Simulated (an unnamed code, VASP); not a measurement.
# CdS in VASP and in the unnamed code

File INCAR:

```
ALGO = Normal ; EDIFF = 1E-6
ENCUT = 500 ; GGA = PS
GGA_COMPAT = F ; ISIF = 2
ISMEAR = 0 ; LASPH = T
LCHARG = F ; LREAL = F
LWAVE = F ; NBANDS = 16
NELM = 120 ; PREC = Accurate
SIGMA = 0.05
```

The input KPOINTS:

```
k-points
0
Gamma
  12 12 12
```

File POSCAR:

```
CdS
1.0
   -0.0479064456      2.8594641535      2.8594641535
    2.8554168848     -0.0025605169      2.8141182248
    2.8554168848      2.8141182248     -0.0025605169
Cd S
1 1
Direct
    0.0000000000      0.0256826776     -0.0256826776
    0.5000000000      0.4743173224      0.5256826776
```

Input for the unnamed code:

```yaml
crystal:
  lattice:
    - [-0.0479064456, 2.8594641535, 2.8594641535]
    - [2.8554168848, -0.0025605169, 2.8141182248]
    - [2.8554168848, 2.8141182248, -0.0025605169]
  atoms:
    - { symbol: Cd, position: [0.0, 0.0256826776, -0.0256826776] }
    - { symbol: S, position: [0.5, 0.4743173224, 0.5256826776] }
basis:
  ecutwfc: 420
kpoints:
  mp_grid: { grid: [12, 12, 12] }
hamiltonian:
  xc: pbesol
scf:
  occupations: { method: gaussian, width: 0.05 }
output:
  forces: true
  stress: true
  eigenvalues: true
```

Alike in both runs: task single point; functional PBEsol; k mesh 12 × 12 × 12; occupations gaussian, width 0.05 eV; no spin polarisation.

```csv
,VASP,unnamed code
version,VASP 6.6.1,unnamed code
potentials or method,"VASP PAW PBE potentials, release 64 (Cd, S)","scalar-relativistic, plane waves, PAW"
plane-wave cutoff (eV),500,420
valence electrons in the cell,18,26
```

|  | VASP | unnamed code | unnamed code less VASP |
| --- | --- | --- | --- |
| gap on the k mesh at the Fermi level (eV) | 0.16 | 0.17 | +0.009 |
| least direct gap on the mesh (eV) | 0.71 | 0.72 | +0.015 |
| pressure (GPa) | -8.3 | -8.6 | -0.26 |
| traceless stress, the component that is largest in VASP (GPa) | -0.91 | -0.87 | +0.043 |
| rms of the force components (eV/Å) | 0.009 | 0.000 | -0.0085 |

VASP's potentials were made for PBE, not for PBEsol. Atom by atom the forces differ by 0.009 eV/Å (rms over components). VASP's potentials hold 18 valence electrons a cell and the unnamed code's 26, so a difference there can come from the potentials and not from the codes.

Time and hardware:

|  | VASP | unnamed code |
| --- | --- | --- |
| wall time | not given | 50 s |
| run on | 1 core | 1 thread |
| processor | AMD EPYC 7R43 (Zen 3) | not recorded |
| launch command | `mpirun -np 1 vasp_std > vasp.out` | `dft run input.yaml --threads 1 --pin off --max-ram 1331MiB --backend cpu --events-out ev --progress --plain --runs-dir out` |

Each run was timed once on a host shared with other jobs, which can slow it. A run may also have computed things that aren't shown. The unnamed code was a development build.
